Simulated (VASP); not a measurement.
Crystal: Si2Mo.

```
CELL_PARAMETERS angstrom
-1.60532 1.60532 3.94356
1.60532 -1.60532 3.94356
1.60532 1.60532 -3.94356
ATOMIC_POSITIONS crystal
Si 0.33300 0.33300 0.00000
Si 0.66700 0.66700 0.00000
Mo 0.00000 0.00000 0.00000
```

```yaml
Program: VASP 6.6.1
Task: relaxation of cell and atoms
Functional: PBEsol
Potentials_or_basis: VASP PAW PBE potentials, release 64 (Si, Mo_sv)
Cutoff: 600 eV
k_mesh: 14 × 14 × 14
Occupations: gaussian, width 0.05 eV
Spin: no spin polarisation
```

At the start: pressure -4.5 GPa; volume 13.55 Å³/atom.

Question: Where does the relaxation end?

Answer: Over 5 steps the energy falls by 5.8 meV/atom and the volume is 13.29 Å³/atom (-1.9 %); space group I4/mmm (No. 139, to 0.1 Å) before and after.

The path:
| step | energy change (eV) | largest force (eV/Å) | pressure (GPa) | volume (Å³) |
| --- | --- | --- | --- | --- |
| 1 | 0.0000 | 0.3477 | -4.46 | 40.65 |
| 2 | 0.0202 | 0.1026 | 8.64 | 38.47 |
| 3 | -0.0154 | 0.1846 | 0.39 | 39.76 |
| 4 | -0.0173 | 0.0222 | 0.01 | 39.85 |
| 5 | -0.0173 | 0.0015 | -0.01 | 39.86 |

Final structure:
```
CELL_PARAMETERS angstrom
-1.59607 1.59607 3.91204
1.59607 -1.59607 3.91204
1.59607 1.59607 -3.91204
ATOMIC_POSITIONS crystal
Si 0.33505 0.33505 0.00000
Si 0.66495 0.66495 0.00000
Mo 0.00000 0.00000 0.00000
```

Caveat: the PAW data sets were made with another functional, which shifts forces and pressure a little.

The PBEsol cell relaxation behind this (3 atoms in its input) took 3.5 min on one MPI rank of Intel Xeon 6975P-C (Granite Rapids). Command: `mpirun -np 1 vasp_std > vasp.out`. The host was shared with other jobs, which can slow a run.
